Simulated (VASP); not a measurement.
# In3Se in VASP: a series of runs, part 2 of 2

VASP 6.6.1. The steps go on from the part before.

## 3. Single point, PBE

This run uses another cell than the first one, of 27.71 Å³/atom.

The input, INCAR:

```
SYSTEM = In3Se
ALGO = Normal
EDIFF = 1E-7
ENCUT = 520
GGA = PE
ISIF = 2
ISMEAR = 0
LASPH = .TRUE.
LCHARG = .FALSE.
LREAL = .FALSE.
LWAVE = .FALSE.
NBANDS = 30
NELM = 100
PREC = Accurate
SIGMA = 0.1
```

The input, KPOINTS:

```
k-points
0
G
  14 14 14
  0 0 0
```

The input, POSCAR:

```
In3Se
1.0
    4.8037580000      0.0000000000      0.0000000000
    0.0000000000      4.8037580000      0.0000000000
    0.0000000000      0.0000000000      4.8037580000
In Se
3 1
Direct
    0.0000000000      0.5000000000      0.5000000000
    0.5000000000      0.0000000000      0.5000000000
    0.5000000000      0.5000000000      0.0000000000
    0.0000000000      0.0000000000      0.0000000000
```

Potentials or basis: VASP PAW PBE potentials, release 64 (In_d, Se).

The run is started by

```bash
> cat potpaw_PBE.64/In_d/POTCAR potpaw_PBE.64/Se/POTCAR > POTCAR
> mpirun -np 1 vasp_std > vasp.out
```

OUTCAR:

```text
SYSTEM = In3Se
   EDIFF = 1E-7
   ENCUT = 520
   GGA = PE
   ISIF = 2
   ISMEAR = 0
   LASPH = .TRUE.
   LREAL = .FALSE.
   NELM = 100
   PREC = Accurate

 ion  position               nearest neighbor table
   1  0.000  0.500  0.500-   2 3.40   3 3.40   4 3.40   3 3.40   4 3.40   2 3.40   4 3.40   4 3.40
                             2 3.40   3 3.40   3 3.40   2 3.40
   2  0.500  0.000  0.500-   1 3.40   3 3.40   4 3.40   3 3.40   4 3.40   1 3.40   3 3.40   3 3.40
                             1 3.40   4 3.40   4 3.40   1 3.40
   3  0.500  0.500  0.000-   1 3.40   2 3.40   4 3.40   1 3.40   2 3.40   2 3.40   4 3.40   2 3.40
                             1 3.40   4 3.40   1 3.40   4 3.40
   4  0.000  0.000  0.000-   1 3.40   2 3.40   3 3.40   1 3.40   2 3.40   1 3.40   3 3.40   1 3.40
                             2 3.40   3 3.40   2 3.40   3 3.40

  LATTYP: Found a simple cubic cell.
 ALAT       =     4.8037580000

  Lattice vectors:

 A1 = (   4.8037580000,   0.0000000000,   0.0000000000)
 A2 = (   0.0000000000,   4.8037580000,   0.0000000000)
 A3 = (   0.0000000000,   0.0000000000,   4.8037580000)

Analysis of symmetry for initial positions (statically):
=====================================================================
 Subroutine PRICEL returns:
 Original cell was already a primitive cell.

 Routine SETGRP: Setting up the symmetry group for a
 simple cubic supercell.

 Subroutine GETGRP returns: Found 48 space group operations
 (whereof 48 operations were pure point group operations)
 out of a pool of 48 trial point group operations.

The static configuration has the point symmetry O_h .

Analysis of symmetry for dynamics (positions and initial velocities):
=====================================================================
 Subroutine PRICEL returns:
 Original cell was already a primitive cell.

 Routine SETGRP: Setting up the symmetry group for a
 simple cubic supercell.

 Subroutine GETGRP returns: Found 48 space group operations
 (whereof 48 operations were pure point group operations)
 out of a pool of 48 trial point group operations.

The dynamic configuration has the point symmetry O_h .

 Subroutine INISYM returns: Found 48 space group operations
 (whereof 48 operations are pure point group operations),
 and found     1 'primitive' translations

----------------------------------------------------------------------------------------

                                     Primitive cell

  volume of cell :     110.8520

  direct lattice vectors                    reciprocal lattice vectors
     4.803758000  0.000000000  0.000000000     0.208170353  0.000000000  0.000000000
     0.000000000  4.803758000  0.000000000     0.000000000  0.208170353  0.000000000
     0.000000000  0.000000000  4.803758000     0.000000000  0.000000000  0.208170353

  length of vectors
     4.803758000  4.803758000  4.803758000     0.208170353  0.208170353  0.208170353

  position of ions in fractional coordinates (direct lattice)
     0.000000000  0.500000000  0.500000000
     0.500000000  0.000000000  0.500000000
     0.500000000  0.500000000  0.000000000
     0.000000000  0.000000000  0.000000000

[... 29 lines left out ...]
 ===========================================

 Found    120 irreducible k-points:

 Following reciprocal coordinates:
            Coordinates               Weight
  0.000000  0.000000  0.000000      1.000000
  0.071429  0.000000  0.000000      6.000000
  0.142857  0.000000  0.000000      6.000000
  0.214286  0.000000  0.000000      6.000000
  0.285714  0.000000  0.000000      6.000000
  0.357143  0.000000  0.000000      6.000000
[... 16 lines left out ...]
  0.285714  0.214286  0.000000     24.000000
  0.357143  0.214286  0.000000     24.000000
 [... further k-points ...]
   k-points           NKPTS =    120   k-points in BZ     NKDIM =    120   number of bands    NBANDS=     30
   number of dos      NEDOS =    301   number of ions     NIONS =      4
   total plane-waves  NPLWV =  46656
   dimension x,y,z NGX =    36 NGY =   36 NGZ =   36
   dimension x,y,z NGXF=    72 NGYF=   72 NGZF=   72
   ions per type =               3   1
   NGX,Y,Z   is equivalent  to a cutoff of  12.46, 12.46, 12.46 a.u.
   NGXF,Y,Z  is equivalent  to a cutoff of  24.92, 24.92, 24.92 a.u.
 SYSTEM =  In3Se
   PREC   = accura    normal or accurate (medium, high low for compatibility)
   ISTART =      0    job   : 0-new  1-cont  2-samecut
   ICHARG =      2    charge: 1-file 2-atom 10-const
   ISPIN  =      1    spin polarized calculation?
   LNONCOLLINEAR =      F non collinear calculations
   LSORBIT =      F    spin-orbit coupling
   LASPH  =      T    aspherical Exc in radial PAW
   ENCUT  =  520.0 eV  38.22 Ry    6.18 a.u.   8.93  8.93  8.93*2*pi/ulx,y,z
   NELM   =    100;   NELMIN=  2; NELMDL= -5     # of ELM steps
   EDIFF  = 0.1E-06   stopping-criterion for ELM
   LREAL  =      F    real-space projection
   EDIFFG = 0.1E-05   stopping-criterion for IOM
   NSW    =      0    number of steps for IOM
   IBRION =     -1    ionic relax: 0-MD 1-quasi-New 2-CG
   NFREE  =      0    steps in history (QN), initial steepest desc. (CG)
   ISIF   =      2    stress and relaxation
   ISYM   =      2    0-nonsym 1-usesym 2-fastsym
   POTIM  = 0.5000    time-step for ionic-motion
   TEBEG  =    0.0;   TEEND  =   0.0 temperature during run
   PSTRESS=    0.0 pullay stress
   NELECT =      45.0000    total number of electrons
   NUPDOWN=      -1.0000    fix difference up-down
   EMIN   =  10.00;   EMAX   =-10.00  energy-range for DOS
   EFERMI =   0.00;   METHOD = LEGACY
   ISMEAR =     0;   SIGMA  =   0.10  broadening in eV -4-tet -1-fermi 0-gaus
   EFERMI_NEDOS =   21; number of points for ismear=-14 and -15
   IALGO  =     38    algorithm
   IMIX   =      4    mixing-type and parameters
     AMIX     =   0.40;   BMIX     =  1.00
     AMIX_MAG =   1.60;   BMIX_MAG =  1.00
  volume/ion in A,a.u.               =      27.71       187.02
  Fermi-wavevector in a.u.,A,eV,Ry     =   1.212173  2.290675 19.991897  1.469363
  Thomas-Fermi vector in A             =   2.347665
   LORBIT       =      0    0 simple, 1 ext, 2 COOP (PROOUT), +10 PAW based schemes
   GGA     = PE    functional components
   LHFCALC =     F    Hartree Fock is set to
   AEXX    =    0.0000 exact exchange contribution
   IVDW    =     0    specifies the selected vdW correction
   LEPSILON=     F    determine dielectric tensor
   LRPA    =     F    only Hartree local field effects (RPA)
 non-spin polarized calculation
 Gauss-broadening in eV      SIGMA  =   0.10
  energy-cutoff  :      520.00
  volume of cell :      110.85
 maximum number of plane-waves:      3016
 NGX is ok and might be reduce to    36
   NGX = 17   NGY = 17   NGZ = 17

 number of electron      45.0000024 magnetization

 Free energy of the ion-electron system (eV)
  ---------------------------------------------------
  ext. energy  EPLUGINS =         0.00000000
  ---------------------------------------------------
  free energy    TOTEN  =       -11.68218890 eV

  energy without entropy =      -11.67446696  energy(sigma->0) =      -11.67832793

 E-fermi :   5.9575     XC(G=0):  -9.7400

 val. band max:        5.9127293884   @ k =   0.5000   0.0714   0.0000
 cond. band min:       5.9610249044   @ k =   0.4286   0.0000   0.0000
 fundamental gap:      0.0482955160
 Fermi energy:         5.9575470838

 k-point     1 :       0.0000    0.0000    0.0000
  band No.  band energies     occupation
      1      -8.8312      2.00000
      2      -8.8289      2.00000
      3      -8.8289      2.00000
      4      -8.8289      2.00000
      5      -8.7120      2.00000
      6      -8.7120      2.00000
[... 781 lines left out ...]
     29      10.5473      0.00000
     30      10.8248      0.00000

 [... further k-points ...]

------------------------ aborting loop because EDIFF is reached ----------------------------------------

  FORCE on cell =-STRESS in cart. coord.  units (eV):
  Direction    XX          YY          ZZ          XY          YZ          ZX
  --------------------------------------------------------------------------------------
  -------------------------------------------------------------------------------------
  Total       -0.2264857     -0.2264857     -0.2264857      0.0000000      0.0000000      0.0000000
  in kB       -3.2734668     -3.2734668     -3.2734668      0.0000000      0.0000000      0.0000000
  external PRESSURE =      -3.2734668 kB  Pullay stress =       0.0000000 kB

 VOLUME and BASIS-vectors are now :
 -----------------------------------------------------------------------------
  energy-cutoff  :      520.00
  volume of cell :      110.85
      direct lattice vectors                 reciprocal lattice vectors
     4.803758000  0.000000000  0.000000000     0.208170353  0.000000000  0.000000000
     0.000000000  4.803758000  0.000000000     0.000000000  0.208170353  0.000000000
     0.000000000  0.000000000  4.803758000     0.000000000  0.000000000  0.208170353

 POSITION                                       TOTAL-FORCE (eV/Angst)
 -----------------------------------------------------------------------------------
      0.00000      2.40188      2.40188         0.000000      0.000000      0.000000
      2.40188      0.00000      2.40188         0.000000      0.000000      0.000000
      2.40188      2.40188      0.00000         0.000000      0.000000      0.000000
      0.00000      0.00000      0.00000         0.000000      0.000000      0.000000
 -----------------------------------------------------------------------------------
    total drift:                                0.000000      0.000000      0.000000

  FREE ENERGIE OF THE ION-ELECTRON SYSTEM (eV)
  ---------------------------------------------------
  free  energy   TOTEN  =       -11.6821889028 eV

  energy  without entropy=      -11.6744669631  energy(sigma->0) =      -11.67832793
```

OSZICAR:

```text
N       E                     dE             d eps       ncg     rms          rms(c)
DAV:   1     0.406073281029E+03    0.40607E+03   -0.21337E+04  7212   0.187E+03
DAV:   2     0.300320662768E+02   -0.37604E+03   -0.36755E+03  7218   0.449E+02
DAV:   3    -0.101280898316E+02   -0.40160E+02   -0.38872E+02  9074   0.160E+02
DAV:   4    -0.119371207974E+02   -0.18090E+01   -0.18049E+01  8274   0.356E+01
DAV:   5    -0.120123208649E+02   -0.75200E-01   -0.75195E-01 10322   0.647E+00    0.405E+00
DAV:   6    -0.116850754372E+02    0.32725E+00   -0.10566E+00 10824   0.784E+00    0.232E+00
DAV:   7    -0.116861975151E+02   -0.11221E-02   -0.15266E-01  8230   0.179E+00    0.978E-01
DAV:   8    -0.116827537025E+02    0.34438E-02   -0.13151E-02 10522   0.672E-01    0.243E-01
DAV:   9    -0.116821639839E+02    0.58972E-03   -0.40435E-03 10086   0.360E-01    0.102E-01
DAV:  10    -0.116821743814E+02   -0.10397E-04   -0.45547E-04  9548   0.187E-01    0.367E-02
DAV:  11    -0.116821901271E+02   -0.15746E-04   -0.67187E-05  8782   0.447E-02    0.121E-02
DAV:  12    -0.116821889575E+02    0.11696E-05   -0.52148E-06 11242   0.180E-02    0.674E-03
DAV:  13    -0.116821889028E+02    0.54687E-07   -0.22103E-07  6698   0.306E-03
   1 F= -.11682189E+02 E0= -.11678328E+02  d E =-.772194E-02
```

stdout:

```text
POSCAR found type information on POSCAR InSe
 POSCAR found :  2 types and       4 ions
 scaLAPACK will be used
 LDA part: xc-table for (Slater+PW92), standard interpolation
 POSCAR, INCAR and KPOINTS ok, starting setup
 FFT: planning ... GRIDC
 FFT: planning ... GRID_SOFT
 FFT: planning ... GRID
 WAVECAR not read
 entering main loop
```

Wall time 2.3 min (1 thread of Intel Xeon Platinum 8488C (Sapphire Rapids), shared host); peak memory 0.44 GiB.

Results:

```yaml
Free_energy: -11.6822 eV
Pressure: -0.3 GPa
Band_gap_on_the_k_mesh: zero (an odd number of electrons rules out a gap without spin polarisation)
```

Caveat: spin-orbit coupling is left out, which moves the levels of the heavy elements.

## 4. Single point, PBE

The input, INCAR:

```
SYSTEM = In3Se
PREC = Accurate ; ENCUT = 500
EDIFF = 1E-6 ; ISMEAR = 0
SIGMA = 0.1 ; LREAL = .FALSE.
LASPH = .TRUE. ; NELM = 120
ALGO = Normal ; ISIF = 2
LWAVE = .FALSE. ; LCHARG = .FALSE.
GGA = PE ; NBANDS = 30
GGA_COMPAT = .FALSE.
```

The input, KPOINTS:

```
Automatic mesh
0
G
  4 4 4
  0 0 0
```

The input, POSCAR:

```
In3Se
1.0
    4.7937309883     -0.0010392344      0.0035528640
   -0.0010392344      4.8027233654     -0.0167690621
    0.0035528640     -0.0167690621      4.7742928897
In Se
3 1
Direct
   -0.0016971394      0.5059387232      0.4904018631
    0.4916757581     -0.0037270354      0.4923255439
    0.4998088013      0.4980509728     -0.0035194149
   -0.0060098120     -0.0035348163     -0.0103759147
```

The run is started by

```bash
> cat potpaw_PBE.64/In_d/POTCAR potpaw_PBE.64/Se/POTCAR > POTCAR
> mpirun -np 1 vasp_std > vasp.out
```

Run time: 81 s. Hardware: 1 thread of Intel Xeon 8481C, shared host; peak memory 0.25 GiB.

Results (log left out):

| Quantity | Value |
| --- | --- |
| Free energy | -11.6441 eV |
| Pressure | 0.2 GPa |
| Largest force | 0.081 eV/Å |
| Band gap on the k mesh | zero (an odd number of electrons rules out a gap without spin polarisation) |

Forces on the atoms (eV/Å):
```
In  -0.027 -0.048  0.032
In   0.023  0.073  0.028
In   0.006 -0.031 -0.055
Se  -0.002  0.007 -0.004
```

Stress tensor (GPa, compression positive):
```
 0.16  0.01  0.03
 0.01  0.12 -0.13
 0.03 -0.13  0.22
```

Levels at points of the mesh, in eV from the Fermi level:
| k point | band 21 | band 22 | band 23 | band 24 | band 25 | band 26 |
| --- | --- | --- | --- | --- | --- | --- |
| (0.00, 0.00, 0.00) | -2.32 | -2.26 | 1.02 | 1.07 | 1.11 | 4.09 |
| (0.50, 0.00, 0.00) | -1.73 | -1.10 | -0.22 | -0.14 | 1.33 | 3.64 |
| (0.00, 0.50, 0.00) | -1.72 | -1.10 | -0.20 | -0.15 | 1.35 | 3.63 |
| (0.50, 0.50, 0.00) | -0.91 | -0.72 | -0.71 | 1.36 | 1.72 | 1.73 |
| (0.00, 0.00, 0.50) | -1.75 | -1.11 | -0.19 | -0.17 | 1.31 | 3.66 |
| (0.50, 0.00, 0.50) | -0.94 | -0.78 | -0.76 | 1.28 | 1.65 | 1.70 |
| (0.00, 0.50, 0.50) | -0.93 | -0.77 | -0.74 | 1.31 | 1.61 | 1.72 |
| (0.50, 0.50, 0.50) | -4.23 | -4.20 | -3.30 | 2.93 | 2.96 | 3.02 |

Caveat: spin-orbit coupling is left out, which moves the levels of the heavy elements.

## 5. Single point, PBE

The input, INCAR:

```
SYSTEM = In3Se
ALGO = Normal
EDIFF = 1E-6
ENCUT = 500
GGA = PE
GGA_COMPAT = .FALSE.
ISIF = 2
ISMEAR = 0
LASPH = .TRUE.
LCHARG = .TRUE.
LELF = .TRUE.
LREAL = .FALSE.
LVHAR = .TRUE.
LWAVE = .FALSE.
NBANDS = 30
NELM = 120
PREC = Accurate
SIGMA = 0.1
```

The input, KPOINTS:

```
k-points
0
G
  2 2 2
  0 0 0
```

POSCAR is that of step 4.

Potentials or basis: VASP PAW PBE potentials, release 64 (In_d, Se).

The run is started by

```bash
> cat potpaw_PBE.64/In_d/POTCAR potpaw_PBE.64/Se/POTCAR > POTCAR
> mpirun -np 1 vasp_std > vasp.out
```

OUTCAR:

```text
SYSTEM = In3Se
   EDIFF = 1E-6
   ENCUT = 500
   GGA = PE
   ISIF = 2
   ISMEAR = 0
   LASPH = .TRUE.
   LREAL = .FALSE.
   NELM = 120
   PREC = Accurate

 ion  position               nearest neighbor table
   1  0.998  0.506  0.490-   2 3.34   4 3.34   3 3.36   3 3.37   4 3.37   2 3.38   3 3.40   2 3.40
                             4 3.41   3 3.41   2 3.45
   2  0.492  0.996  0.492-   1 3.34   3 3.35   4 3.36   1 3.38   4 3.38   4 3.39   3 3.39   3 3.39
                             4 3.40   1 3.40   3 3.41   1 3.45
[... 456 lines left out ...]
  --------------------------------------------------------------------------------------
  -------------------------------------------------------------------------------------
  Total        2.3128589      2.3276647      2.1189551      0.0119827      0.0164758     -0.0003007
  in kB       33.7128145     33.9286285     30.8864239      0.1746636      0.2401553     -0.0043825
  external PRESSURE =      32.8426223 kB  Pullay stress =       0.0000000 kB

 VOLUME and BASIS-vectors are now :
 -----------------------------------------------------------------------------
  energy-cutoff  :      500.00
  volume of cell :      109.92
      direct lattice vectors                 reciprocal lattice vectors
     4.793730988 -0.001039234  0.003552864     0.208605906  0.000044598 -0.000155081
    -0.001039234  4.802723365 -0.016769062     0.000044598  0.208217762  0.000731304
     0.003552864 -0.016769062  4.774292890    -0.000155081  0.000731304  0.209457785

 POSITION                                       TOTAL-FORCE (eV/Angst)
 -----------------------------------------------------------------------------------
      4.78681      2.42062      2.33638         0.018097      0.035512      0.038808
      2.35768      4.77606      2.33555        -0.000980      0.070075      0.049990
      2.39897      2.37477      4.75091         0.054281     -0.024641      0.006617
      4.76740      4.76812      4.71158        -0.071398     -0.080946     -0.095415
 -----------------------------------------------------------------------------------
    total drift:                                0.000111      0.001124     -0.000245

  FREE ENERGIE OF THE ION-ELECTRON SYSTEM (eV)
  ---------------------------------------------------
  free  energy   TOTEN  =       -10.8451075740 eV

  energy  without entropy=      -10.8300262528  energy(sigma->0) =      -10.83756691
```

Wall time 24 s (1 thread of Intel Xeon 8481C, shared host); peak memory 0.21 GiB.

Results:

* Free energy: -10.8451 eV
* Pressure: 3.3 GPa
* Largest force: 0.144 eV/Å
* Band gap on the k mesh: zero (an odd number of electrons rules out a gap without spin polarisation)

Forces in eV/Å, atoms in the order of the input:
```
In   0.018  0.036  0.039
In  -0.001  0.070  0.050
In   0.054 -0.025  0.007
Se  -0.071 -0.081 -0.095
```

Stress tensor (GPa, compression positive):
```
3.37 0.02 0.00
0.02 3.39 0.02
0.00 0.02 3.09
```

Caveat: the k points lie up to 0.66 Å⁻¹ apart, too coarse for converged energies and pressures of a metal; spin-orbit coupling is left out, which moves the levels of the heavy elements.

## 6. Summary

| cell | k mesh | cutoff (eV) | gap on the mesh (eV) | pressure (GPa) | largest force (eV/Å) |
| --- | --- | --- | --- | --- | --- |
| a = 4.794, b = 4.803, c = 4.774 Å, angles 90.4, 89.9, 90.0°, 4 atoms, atomic positions A | 6 × 6 × 6 | 520 | none | 0.0 | 0.08 |
| a = 4.804 Å, 4 atoms, atomic positions B | 14 × 14 × 14 | 520 | none | -0.3 | - |
| a = 4.794, b = 4.803, c = 4.774 Å, angles 90.4, 89.9, 90.0°, 4 atoms, atomic positions A | 4 × 4 × 4 | 500 | none | 0.2 | 0.08 |
| a = 4.794, b = 4.803, c = 4.774 Å, angles 90.4, 89.9, 90.0°, 4 atoms, atomic positions A | 2 × 2 × 2 | 500 | none | 3.3 | 0.14 |

Alike in all rows: task single point; level PBE; potentials or basis VASP PAW PBE potentials, release 64 (In_d, Se); no spin polarisation; smearing gaussian 0.1 eV.

Caveats: some runs use coarse meshes; spin-orbit coupling is left out, which moves the levels of the heavy elements.

Absolute energies hang on the potentials; compare differences alone.

The gap in the log of VASP goes by the Fermi energy; the results here count the filled bands.